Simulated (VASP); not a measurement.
Crystal: Li2Sn.

```
CELL_PARAMETERS angstrom
4.59027 0.00000 0.00000
-2.29514 3.97529 0.00000
0.00000 0.00000 3.15633
ATOMIC_POSITIONS crystal
Li 0.33333 0.66667 0.50000
Li 0.66667 0.33333 0.50000
Sn 0.00000 0.00000 0.00000
```

| Quantity | Value |
| --- | --- |
| Program | VASP 6.6.1 |
| Task | relaxation of cell and atoms |
| Functional | PBE |
| Potentials or basis | VASP PAW PBE potentials, release 64 (Li_sv, Sn_d) |
| Cutoff | 600 eV |
| k mesh | 12 × 12 × 14 |
| Occupations | gaussian, width 0.1 eV |
| Spin | no spin polarisation |

At the start: pressure -1.0 GPa; volume 19.20 Å³/atom.

How do energy, volume and symmetry change on relaxing?

Over 8 steps the energy falls by 21.8 meV/atom and the volume is 18.81 Å³/atom (-2.0 %); space group P6/mmm (No. 191, to 0.1 Å) before and after.

The path:
```
step  energy change (eV)  largest force (eV/Å)  pressure (GPa)  volume (Å³)
   1              0.0000                0.0000           -1.00        57.60
   2             -0.0496                0.0000           -0.43        56.57
   3             -0.0646                0.0000            0.35        55.78
   4             -0.0646                0.0000            0.39        55.74
   5             -0.0654                0.0000            0.18        56.14
   6             -0.0655                0.0000           -0.12        56.60
   7             -0.0655                0.0000            0.06        56.38
   8             -0.0655                0.0000           -0.01        56.43
```

Final structure:
```
Li Sn
1.0
     4.66537    0.00000    0.00000
    -2.33268    4.04033    0.00000
     0.00000    0.00000    2.99349
Li Sn
2 1
Direct
  0.33333 0.66667 0.50000
  0.66667 0.33333 0.50000
  0.00000 0.00000 0.00000
```

Caveat: the cutoff is under 1.25 times the usual one of these potentials, so pressure, stress and relaxed cells hold a basis-set (Pulay) error.

Run time: the PBE cell relaxation behind this (3 atoms in its input) took 26 min on one MPI rank of Intel Xeon Platinum 8259CL (Skylake/Cascade Lake). The command was `mpirun -np 1 vasp_std > vasp.out`. The host was shared, so the time is rough.
